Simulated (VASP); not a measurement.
A run of VASP 6.6.1 is set up as follows.

The input INCAR:

```
SYSTEM = CaS
  ALGO = Normal
  EDIFF = 1E-6
  ENCUT = 500
  GGA = PE
  GGA_COMPAT = .False.
  ISIF = 2
  ISMEAR = -1
  LASPH = .True.
  LCHARG = .True.
  LELF = .True.
  LREAL = .False.
  LVHAR = .True.
  LWAVE = .False.
  NBANDS = 15
  NELM = 120
  PREC = Accurate
  SIGMA = 0.05
```

The input KPOINTS:

```
k-points
0
Gamma
  8 8 8
  0 0 0
```

Contents of POSCAR:

```
CaS
1.0
    0.0000000000      2.8987592541      2.8987592541
    2.8987592541      0.0000000000      2.8987592541
    2.8987592541      2.8987592541      0.0000000000
Ca S
1 1
Direct
    0.0000000000      0.0000000000      0.0000000000
    0.5000000000      0.5000000000      0.5000000000
```

Potentials or basis: VASP PAW PBE potentials, release 64 (Ca_sv, S).

The run is started by

```console
$ cat potpaw_PBE.64/Ca_sv/POTCAR potpaw_PBE.64/S/POTCAR > POTCAR
$ mpirun -np 1 vasp_std > vasp.out
```

Problem. What does it give for the pressure?

Solution. -2.2 GPa.

Problem. What does it give for the band gap on the k mesh?

Solution. 2.47 eV, indirect (least direct gap 3.24 eV).

 A k mesh can miss the band edges.

The PBE single point behind this (2 atoms in its input) took 12 s (wall time) on one MPI rank of Intel Xeon 6975P-C (Granite Rapids). The host was shared with other jobs, which can slow a run.
